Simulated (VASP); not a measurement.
Here is a VASP 6.6.1 calculation.

Contents of INCAR:

```
SYSTEM = NaAcO2
ALGO = Normal
EDIFF = 1E-6
EDIFFG = -0.01
ENCUT = 600
GGA = PS
IBRION = 2
ISIF = 4
ISMEAR = 0
LASPH = .True.
LCHARG = .False.
LREAL = .False.
LWAVE = .False.
NELM = 100
NSW = 60
PREC = Accurate
SIGMA = 0.05
```

KPOINTS

```
k-points
0
Gamma
  8 8 8
  0 0 0
```

The input POSCAR:

```
NaAcO2
1.0
    1.8795674282      1.0851687606      5.5485261430
   -1.8795674282      1.0851687606      5.5485261430
    0.0000000000     -2.1703375213      5.5485261430
Na Ac O
1 1 2
Direct
    0.5000000000      0.5000000000      0.5000000000
    0.0000000000      0.0000000000      0.0000000000
    0.2597143960      0.2597143960      0.2597143960
    0.7402856040      0.7402856040      0.7402856040
```

Potentials or basis: VASP PAW PBE potentials, release 64 (Na_pv, Ac, O).

Run with:

```sh
$ cat potpaw_PBE.64/Na_pv/POTCAR potpaw_PBE.64/Ac/POTCAR potpaw_PBE.64/O/POTCAR > POTCAR
$ mpirun -np 1 vasp_std > vasp.out
```

Problem. Predict the band gap on the k mesh.

Solution. 2.92 eV (least direct gap 3.67 eV).

Forces on the atoms (eV/Å):
```
Na   0.000  0.000  0.000
Ac   0.000  0.000  0.000
O    0.000  0.000  0.005
O    0.000  0.000 -0.005
```

Caveat: the PAW data sets were made with another functional, which shifts forces and pressure a little; spin-orbit coupling is left out, which moves the levels of the heavy elements. A k mesh can miss the band edges.

Time and hardware: the PBEsol cell relaxation behind this (4 atoms in its input) took 6.5 min of wall time on one MPI rank of Intel Xeon Platinum 8488C (Sapphire Rapids). The host was shared with other jobs.
